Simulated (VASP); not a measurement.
Input of a VASP 6.6.1 run:

File INCAR:

```
PREC = Accurate
ENCUT = 520
EDIFF = 1E-8
ISMEAR = -1
SIGMA = 0.05
LREAL = F
LASPH = T
NELM = 80
ALGO = Normal
ISIF = 2
LWAVE = F
LCHARG = F
GGA = CA
LEFG = T
NBANDS = 26
```

KPOINTS

```
Automatic mesh
0
Gamma
  10 10 10
```

The input POSCAR:

```
In2Au
1.0
    0.0000000000      3.2510000000      3.1859800000
    3.2510000000      0.0000000000      3.1859800000
    3.2510000000      3.2510000000      0.0000000000
In Au
2 1
Direct
    0.2500000000      0.2500000000      0.2500000000
    0.7500000000      0.7500000000      0.7500000000
    0.0000000000      0.0000000000      0.0000000000
```

Potentials or basis: VASP PAW LDA potentials, release 64 (In_d, Au).

Run with:

```sh
$ cat potpaw_LDA.64/In_d/POTCAR potpaw_LDA.64/Au/POTCAR > POTCAR
$ mpirun -np 1 vasp_std > vasp.out
```

Q: What does it give for the pressure?

A: 0.3 GPa.

Q: Predict the band gap on the k mesh.

A: Zero (an odd number of electrons rules out a gap without spin polarisation).

Electric field gradients, principal values (V/Å²):
```tsv
atom	least	middle	greatest (by size)
1 In	1.391	1.393	-2.784
2 In	1.391	1.393	-2.784
3 Au	-2.909	-2.909	5.818
```

Caveat: the cell differs from its parent crystal (zz strain of -2 %); without QUAD_EFG the Cq values of the log hold for a quadrupole moment of 1 mb, not for the nuclei; spin-orbit coupling is left out, which moves the levels of the heavy elements.

Timing: a run of the VASP calculation behind this (3 atoms in its input) took 92 s of wall time on one MPI rank of AMD EPYC 9R45 (Zen 5). The host was shared with other jobs, which can slow a run.
